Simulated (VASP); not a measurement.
# HfSn2S6 (P-31m) in VASP: settings compared, part 2 of 2

VASP 6.6.1. Earlier steps stand in the parts before.

## (3) Single point, LDA

Contents of INCAR:

```
SYSTEM = HfSn2S6
  PREC = Accurate
  ENCUT = 500
  EDIFF = 1E-6
  ISMEAR = 0
  SIGMA = 0.02
  LREAL = .False.
  LASPH = .True.
  NELM = 120
  ALGO = Normal
  ISIF = 2
  LWAVE = .False.
  LCHARG = .False.
  NBANDS = 47
  GGA_COMPAT = .False.
```

Contents of KPOINTS:

```
Automatic mesh
0
Gamma
  6 6 4
  0 0 0
```

Contents of POSCAR:

```
HfSn2S6
1.0
    6.4129869662     -0.0000000029      0.0000000000
   -3.2064934806      5.5538096283      0.0000000000
    0.0000000000      0.0000000000      6.8519884875
Hf Sn S
1 2 6
Direct
    0.0000000000      0.0000000000      0.0000000000
    0.3333333333      0.6666666667      0.0000000000
    0.6666666667      0.3333333333      0.0000000000
    0.3325585198      0.0000000000      0.2141062401
    0.0000000000      0.3325585198      0.2141062401
    0.6674414802      0.6674414802      0.2141062401
    0.6674414802      0.0000000000      0.7858937599
    0.3325585198      0.3325585198      0.7858937599
    0.0000000000      0.6674414802      0.7858937599
```

Potentials or basis: VASP PAW LDA potentials, release 64 (Hf_pv, Sn_d, S).

Launch:

```console
$ cat potpaw_LDA.64/Hf_pv/POTCAR potpaw_LDA.64/Sn_d/POTCAR potpaw_LDA.64/S/POTCAR > POTCAR
$ mpirun -np 1 vasp_std > vasp.out
```

OUTCAR:

```text
SYSTEM = HfSn2S6
   PREC = Accurate
   ENCUT = 500
   EDIFF = 1E-6
   ISMEAR = 0
   LREAL = .False.
   LASPH = .True.
   NELM = 120
   ISIF = 2

 ion  position               nearest neighbor table
   1  0.000  0.000  0.000-   6 2.59   8 2.59   5 2.59   9 2.59   4 2.59   7 2.59   2 3.70   3 3.70
                             2 3.70   3 3.70   3 3.70   2 3.70
   2  0.333  0.667  0.000-   4 2.59   9 2.59   5 2.59   7 2.59   8 2.59   6 2.59   3 3.70   3 3.70
                             1 3.70   1 3.70   1 3.70   3 3.70
   3  0.667  0.333  0.000-   7 2.59   5 2.59   9 2.59   4 2.59   6 2.59   8 2.59   2 3.70   2 3.70
                             1 3.70   1 3.70   1 3.70   2 3.70
   4  0.333  0.000  0.214-   1 2.59   2 2.59   3 2.59
   5  0.000  0.333  0.214-   1 2.59   3 2.59   2 2.59
   6  0.667  0.667  0.214-   1 2.59   3 2.59   2 2.59
   7  0.667  0.000  0.786-   1 2.59   3 2.59   2 2.59
   8  0.333  0.333  0.786-   1 2.59   2 2.59   3 2.59
   9  0.000  0.667  0.786-   1 2.59   2 2.59   3 2.59

  LATTYP: Found a hexagonal cell.
 ALAT       =     6.4129869662
 C/A-ratio  =     1.0684550777

  Lattice vectors:

 A1 = (   6.4129869662,  -0.0000000029,   0.0000000000)
 A2 = (  -3.2064934806,   5.5538096283,   0.0000000000)
[... 200 lines left out ...]
      3     -28.3796      2.00000
      4     -18.7891      2.00000
      5     -18.7891      2.00000
      6     -18.7729      2.00000
[... 1189 lines left out ...]
     46       7.6334      0.00000
     47       7.6334      0.00000

------------------------ aborting loop because EDIFF is reached ----------------------------------------

  FORCE on cell =-STRESS in cart. coord.  units (eV):
  Direction    XX          YY          ZZ          XY          YZ          ZX
  --------------------------------------------------------------------------------------
  -------------------------------------------------------------------------------------
  Total       -6.6794087     -6.6794087     -5.0821040      0.0000000     -0.0000000      0.0000000
  in kB      -43.8511139    -43.8511139    -33.3646179      0.0000000     -0.0000000      0.0000000
  external PRESSURE =     -40.3556153 kB  Pullay stress =       0.0000000 kB

 VOLUME and BASIS-vectors are now :
 -----------------------------------------------------------------------------
  energy-cutoff  :      500.00
  volume of cell :      244.04
      direct lattice vectors                 reciprocal lattice vectors
     6.412986966 -0.000000003  0.000000000     0.155933578  0.090028293  0.000000000
    -3.206493481  5.553809628  0.000000000     0.000000000  0.180056586  0.000000000
     0.000000000  0.000000000  6.851988487     0.000000000  0.000000000  0.145943036

 POSITION                                       TOTAL-FORCE (eV/Angst)
 -----------------------------------------------------------------------------------
      0.00000      0.00000      0.00000         0.000000      0.000000     -0.000000
      0.00000      3.70254      0.00000         0.000000      0.000000     -0.000000
      3.20649      1.85127      0.00000         0.000000      0.000000     -0.000000
      2.13269     -0.00000      1.46705        -0.073146      0.000000     -0.426840
     -1.06635      1.84697      1.46705         0.036573     -0.063346     -0.426840
      2.14015      3.70684      1.46705         0.036573      0.063346     -0.426840
      4.28029     -0.00000      5.38493         0.073146     -0.000000      0.426840
      1.06635      1.84697      5.38493        -0.036573     -0.063346      0.426840
     -2.14015      3.70684      5.38493        -0.036573      0.063346      0.426840
 -----------------------------------------------------------------------------------
    total drift:                               -0.000000      0.000000      0.000000

  FREE ENERGIE OF THE ION-ELECTRON SYSTEM (eV)
  ---------------------------------------------------
  free  energy   TOTEN  =       -53.8951942811 eV

  energy  without entropy=      -53.8951942811  energy(sigma->0) =      -53.89519428
```

stdout:

```text
POSCAR found type information on POSCAR HfSnS
 POSCAR found :  3 types and       9 ions
 scaLAPACK will be used
 LDA part: xc-table for (Slater(with rela. corr.)+CA(PZ))
 , standard interpolation
 POSCAR, INCAR and KPOINTS ok, starting setup
 FFT: planning ... GRIDC
 FFT: planning ... GRID_SOFT
 FFT: planning ... GRID
 WAVECAR not read
 entering main loop
```

It took 4.3 min on 1 thread of Oxide Virtual Turin-like, shared host; peak memory 0.38 GiB.

Results:

- Free energy: -53.8952 eV
- Pressure: -4.0 GPa
- Largest force: 0.433 eV/Å
- Band gap on the k mesh: 0.79 eV

Forces on the atoms (eV/Å):
```
Hf   0.000  0.000  0.000
Sn   0.000  0.000  0.000
Sn   0.000  0.000  0.000
S   -0.073  0.000 -0.427
S    0.037 -0.063 -0.427
S    0.037  0.063 -0.427
S    0.073  0.000  0.427
S   -0.037 -0.063  0.427
S   -0.037  0.063  0.427
```

Caveat: the cell stands under tension; semilocal functionals underestimate gaps, and a narrow one can read as zero; spin-orbit coupling is left out, which moves the levels of the heavy elements. A k mesh can miss the band edges.
